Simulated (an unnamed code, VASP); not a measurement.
# TlB: VASP beside the unnamed code

```
Tl B
1.0
    -1.83207    1.83207    2.58952
     1.83207   -1.83207    2.58952
     1.83207    1.83207   -2.58952
Tl B
1 1
Direct
  0.50000 0.50000 0.00000
  0.00000 0.00000 0.00000
```

Alike in both runs: functional PBE; k mesh 20 × 20 × 20; occupations gaussian, width 0.1 eV; no spin polarisation.

The unnamed code relaxed the structure, and its values are those at the end. VASP's run is a single point on that final structure, the one shown.

```csv
,VASP,unnamed code
version,VASP 6.6.1,unnamed code
potentials or method,"VASP PAW PBE potentials, release 64 (Tl_d, B)","scalar-relativistic, plane waves, PAW"
plane-wave cutoff (eV),520,420
valence electrons in the cell,16,16
```

|  | VASP | unnamed code | unnamed code less VASP |
| --- | --- | --- | --- |
| gap on the k mesh at the Fermi level (eV) | none | none | - |
| pressure (GPa) | 0.0 | 0.0 | +0.03 |

A gap of «none» marks a metal or a gap that the smearing closes.

Spin-orbit coupling is off throughout.

How long it took:

|  | VASP | unnamed code |
| --- | --- | --- |
| wall time | not given | 62 s |
| run on | 1 core | 1 thread |
| processor | Intel Xeon Platinum 8259CL (Skylake/Cascade Lake) | AMD EPYC 7B13 (Zen 3) |
| launch command | `mpirun -np 1 vasp_std > vasp.out` | `dft run input.yaml --threads 1 --pin off --max-ram 2560MiB --backend cpu --events-out ev --progress --plain --runs-dir out` |

Each time is that of a single run on a shared host, so it is rough. The unnamed code's time covers its whole relaxation, of 5 steps. The unnamed code was a development build.
